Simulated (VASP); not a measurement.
# In2TeBr4 (C2/m) in VASP: single point with PBE

Aim: the single point of In2TeBr4 with PBE.

Everything below comes from runs of VASP 6.6.1. Logs are shortened: lines on timing, memory, paths and dates and some standing lists are left out, and cuts for length are marked.

### 1 The cell of the first run

The structure is monoclinic, space group C2/m (No. 12). Conventional cell: a = 9.550 Å, b = 12.188 Å, c = 4.853 Å, α = 90.00°, β = 91.42°, γ = 90.00°. In (site symmetry -1) has 8 Br at 3.31 to 4.69 Å and 4 Te at 4.54 to 4.60 Å and 4 In at 4.78 to 4.85 Å within 4.9 Å. Within 3.7 Å of Te (site symmetry 2/m) lie 4 Br at 2.79 to 2.80 Å. Within 3.7 Å of Br (site symmetry m) lie 1 Te at 2.79 Å and 2 In at 3.31 Å. Within 3.7 Å of Br (site symmetry 2) lie 1 Te at 2.80 Å and 4 In at 3.37 to 3.45 Å.

The cell was generated, and may not be a known phase.

### 2 Single point, PBE

The input, INCAR:

```
SYSTEM = In2TeBr4
  PREC = Accurate
  ENCUT = 500
  EDIFF = 1E-6
  ISMEAR = 0
  SIGMA = 0.15
  LREAL = .False.
  LASPH = .True.
  NELM = 120
  ALGO = Normal
  ISIF = 2
  LWAVE = .False.
  LCHARG = .False.
  GGA = PE
  NBANDS = 39
  GGA_COMPAT = .False.
```

The input, KPOINTS:

```
regular mesh
0
Gamma
  2 2 3
  0 0 0
```

The input, POSCAR:

```
In2TeBr4
1.0
    4.7722357481     -6.0939226670      0.1688825680
    4.7722357481      6.0939226670      0.1688825680
   -0.2913574581      0.0000000000      4.8439764586
In Te Br
2 1 4
Direct
    0.0000000000      0.5000000000      0.5000000000
    0.5000000000      0.0000000000      0.5000000000
    0.0000000000      0.0000000000      0.0000000000
    0.2696820554      0.2696820554      0.2349351111
    0.2300031311      0.7699968689      0.0000000000
    0.7303179446      0.7303179446      0.7650648889
    0.7699968689      0.2300031311      0.0000000000
```

Potentials or basis: VASP PAW PBE potentials, release 64 (In_d, Te, Br).

Command:

```console
$ cat potpaw_PBE.64/In_d/POTCAR potpaw_PBE.64/Te/POTCAR potpaw_PBE.64/Br/POTCAR > POTCAR
$ mpirun -np 1 vasp_std > vasp.out
```

OUTCAR:

```text
SYSTEM = In2TeBr4
   PREC = Accurate
   ENCUT = 500
   EDIFF = 1E-6
   ISMEAR = 0
   LREAL = .False.
   LASPH = .True.
   NELM = 120
   ISIF = 2
   GGA = PE

 ion  position               nearest neighbor table
   1  0.000  0.500  0.500-   4 3.31   6 3.31   5 3.37   7 3.37
   2  0.500  0.000  0.500-   4 3.31   6 3.31   7 3.37   5 3.37
   3  0.000  0.000  0.000-   4 2.79   6 2.79   5 2.80   7 2.80
   4  0.270  0.270  0.235-   3 2.79   2 3.31   1 3.31
   5  0.230  0.770  0.000-   3 2.80   2 3.37   1 3.37
   6  0.730  0.730  0.765-   3 2.79   2 3.31   1 3.31
   7  0.770  0.230  0.000-   3 2.80   1 3.37   2 3.37

  LATTYP: Found a base centered monoclinic cell.
 ALAT       =     9.5504461377
 B/A-ratio  =     1.2761545543
 C/A-ratio  =     0.5081156232
 COS(beta)  =    -0.0246997127

  Lattice vectors:

 A1 = (   4.7722357481,  -6.0939226670,   0.1688825680)
 A2 = (   4.7722357481,   6.0939226670,   0.1688825680)
 A3 = (  -0.2913574581,   0.0000000000,   4.8439764586)

Analysis of symmetry for initial positions (statically):
=====================================================================
 Subroutine PRICEL returns:
 Original cell was already a primitive cell.

 Routine SETGRP: Setting up the symmetry group for a
 base centered monoclinic supercell.

 Subroutine GETGRP returns: Found  4 space group operations
 (whereof  4 operations were pure point group operations)
 out of a pool of  4 trial point group operations.

The static configuration has the point symmetry C_2h.

Analysis of symmetry for dynamics (positions and initial velocities):
=====================================================================
 Subroutine PRICEL returns:
 Original cell was already a primitive cell.

 Routine SETGRP: Setting up the symmetry group for a
 base centered monoclinic supercell.

 Subroutine GETGRP returns: Found  4 space group operations
 (whereof  4 operations were pure point group operations)
 out of a pool of  4 trial point group operations.

The dynamic configuration has the point symmetry C_2h.

 Subroutine INISYM returns: Found  4 space group operations
 (whereof  4 operations are pure point group operations),
 and found     1 'primitive' translations

----------------------------------------------------------------------------------------

                                     Primitive cell

  volume of cell :     282.3412

  direct lattice vectors                    reciprocal lattice vectors
[... 82 lines left out ...]
   IBRION =     -1    ionic relax: 0-MD 1-quasi-New 2-CG
   NFREE  =      0    steps in history (QN), initial steepest desc. (CG)
   ISIF   =      2    stress and relaxation
   ISYM   =      2    0-nonsym 1-usesym 2-fastsym
   POTIM  = 0.5000    time-step for ionic-motion
   TEBEG  =    0.0;   TEEND  =   0.0 temperature during run
   PSTRESS=    0.0 pullay stress
   NELECT =      60.0000    total number of electrons
   NUPDOWN=      -1.0000    fix difference up-down
   EMIN   =  10.00;   EMAX   =-10.00  energy-range for DOS
   EFERMI =   0.00;   METHOD = LEGACY
   ISMEAR =     0;   SIGMA  =   0.15  broadening in eV -4-tet -1-fermi 0-gaus
   EFERMI_NEDOS =   21; number of points for ismear=-14 and -15
   IALGO  =     38    algorithm
   IMIX   =      4    mixing-type and parameters
     AMIX     =   0.40;   BMIX     =  1.00
     AMIX_MAG =   1.60;   BMIX_MAG =  1.00
  volume/ion in A,a.u.               =      40.33       272.19
  Fermi-wavevector in a.u.,A,eV,Ry     =   0.976938  1.846146 12.985516  0.954409
  Thomas-Fermi vector in A             =   2.107597
   LORBIT       =      0    0 simple, 1 ext, 2 COOP (PROOUT), +10 PAW based schemes
   GGA     = PE    functional components
   LHFCALC =     F    Hartree Fock is set to
   AEXX    =    0.0000 exact exchange contribution
   IVDW    =     0    specifies the selected vdW correction
   LEPSILON=     F    determine dielectric tensor
   LRPA    =     F    only Hartree local field effects (RPA)
 non-spin polarized calculation
 Gauss-broadening in eV      SIGMA  =   0.15
  energy-cutoff  :      500.00
  volume of cell :      282.34
 maximum number of plane-waves:      7185
   NGX = 29   NGY = 29   NGZ = 17

 number of electron      60.0000003 magnetization

 Free energy of the ion-electron system (eV)
  ---------------------------------------------------
  ext. energy  EPLUGINS =         0.00000000
  ---------------------------------------------------
  free energy    TOTEN  =       -18.17493479 eV

  energy without entropy =      -18.17493479  energy(sigma->0) =      -18.17493479

 E-fermi :   1.7719     XC(G=0):  -7.4591

 val. band max:        1.1134767971   @ k =  -0.0000  -0.0000   0.3333
 cond. band min:       2.4433954947   @ k =   0.0000   0.0000   0.0000
 fundamental gap:      1.3299186976
 Fermi energy:         1.7719189016

 k-point     1 :       0.0000    0.0000    0.0000
  band No.  band energies     occupation
      1     -13.7801      2.00000
      2     -13.5443      2.00000
      3     -13.1230      2.00000
      4     -13.0492      2.00000
      5     -12.6413      2.00000
      6     -12.6393      2.00000
[... 241 lines left out ...]
     38       5.8247      0.00000
     39       6.9174      0.00000

------------------------ aborting loop because EDIFF is reached ----------------------------------------

  FORCE on cell =-STRESS in cart. coord.  units (eV):
  Direction    XX          YY          ZZ          XY          YZ          ZX
  --------------------------------------------------------------------------------------
  -------------------------------------------------------------------------------------
  Total        0.1235414     -0.0742432     -0.1018973      0.0000000      0.0000000      0.1113548
  in kB        0.7010499     -0.4213015     -0.5782277      0.0000000      0.0000000      0.6318956
  external PRESSURE =      -0.0994931 kB  Pullay stress =       0.0000000 kB

 VOLUME and BASIS-vectors are now :
 -----------------------------------------------------------------------------
  energy-cutoff  :      500.00
  volume of cell :      282.34
      direct lattice vectors                 reciprocal lattice vectors
     4.772235748 -6.093922667  0.168882568     0.104550153 -0.082048957  0.006288525
     4.772235748  6.093922667  0.168882568     0.104550153  0.082048957  0.006288525
    -0.291357458  0.000000000  4.843976459    -0.007290167  0.000000000  0.206003469

 POSITION                                       TOTAL-FORCE (eV/Angst)
 -----------------------------------------------------------------------------------
      2.24044      3.04696      2.50643         0.000000      0.000000     -0.000000
      2.24044     -3.04696      2.50643         0.000000     -0.000000     -0.000000
      0.00000      0.00000      0.00000         0.000000      0.000000     -0.000000
      2.50552      0.00000      1.22911        -0.057516      0.000000     -0.034455
      4.77224      3.29068      0.16888         0.000000      0.009227     -0.000000
      6.74759      0.00000      3.95263         0.057516      0.000000      0.034455
      4.77224     -3.29068      0.16888        -0.000000     -0.009227      0.000000
 -----------------------------------------------------------------------------------
    total drift:                                0.000000     -0.000000     -0.000000

  FREE ENERGIE OF THE ION-ELECTRON SYSTEM (eV)
  ---------------------------------------------------
  free  energy   TOTEN  =       -18.1749347919 eV

  energy  without entropy=      -18.1749347919  energy(sigma->0) =      -18.17493479
```

OSZICAR:

```text
N       E                     dE             d eps       ncg     rms          rms(c)
DAV:   1     0.525393692842E+03    0.52539E+03   -0.24126E+04   468   0.137E+03
DAV:   2     0.604082830172E+02   -0.46499E+03   -0.44642E+03   507   0.327E+02
DAV:   3    -0.147435458686E+02   -0.75152E+02   -0.73179E+02   608   0.144E+02
DAV:   4    -0.187660260020E+02   -0.40225E+01   -0.39958E+01   545   0.374E+01
DAV:   5    -0.189231922993E+02   -0.15717E+00   -0.15712E+00   613   0.789E+00    0.109E+01
DAV:   6    -0.182265495536E+02    0.69664E+00   -0.87844E-01   611   0.456E+00    0.645E+00
DAV:   7    -0.181791130158E+02    0.47437E-01   -0.76015E-01   599   0.356E+00    0.426E+00
DAV:   8    -0.181779269316E+02    0.11861E-02   -0.54262E-02   552   0.110E+00    0.313E+00
DAV:   9    -0.181737361485E+02    0.41908E-02   -0.19514E-02   582   0.958E-01    0.118E+00
DAV:  10    -0.181746292640E+02   -0.89312E-03   -0.58393E-03   543   0.372E-01    0.215E-01
DAV:  11    -0.181747336121E+02   -0.10435E-03   -0.78441E-04   634   0.155E-01    0.921E-02
DAV:  12    -0.181749037567E+02   -0.17014E-03   -0.18436E-04   523   0.624E-02    0.367E-02
DAV:  13    -0.181749299829E+02   -0.26226E-04   -0.31177E-05   571   0.275E-02    0.207E-02
DAV:  14    -0.181749342221E+02   -0.42392E-05   -0.11081E-05   589   0.200E-02    0.145E-02
DAV:  15    -0.181749347919E+02   -0.56987E-06   -0.13244E-06   378   0.103E-02
   1 F= -.18174935E+02 E0= -.18174935E+02  d E =-.762656E-10
```

It took 44 s on 1 thread of Intel Xeon 8481C, shared host; peak memory 0.35 GiB.

What came out:

| Quantity | Value |
| --- | --- |
| Free energy | -18.1749 eV |
| Pressure | 0.0 GPa |
| Largest force | 0.067 eV/Å |
| Band gap on the k mesh | 1.33 eV (least direct gap 1.45 eV) |

Forces in eV/Å, atoms in the order of the input:
```
In   0.000  0.000  0.000
In   0.000  0.000  0.000
Te   0.000  0.000  0.000
Br  -0.058  0.000 -0.034
Br   0.000  0.009  0.000
Br   0.058  0.000  0.034
Br   0.000 -0.009  0.000
```

Stress tensor (GPa, compression positive):
```
 0.07  0.00  0.06
 0.00 -0.04  0.00
 0.06  0.00 -0.06
```

Caveat: the k points lie up to 0.43 Å⁻¹ apart; spin-orbit coupling is left out, which moves the levels of the heavy elements. A k mesh can miss the band edges.
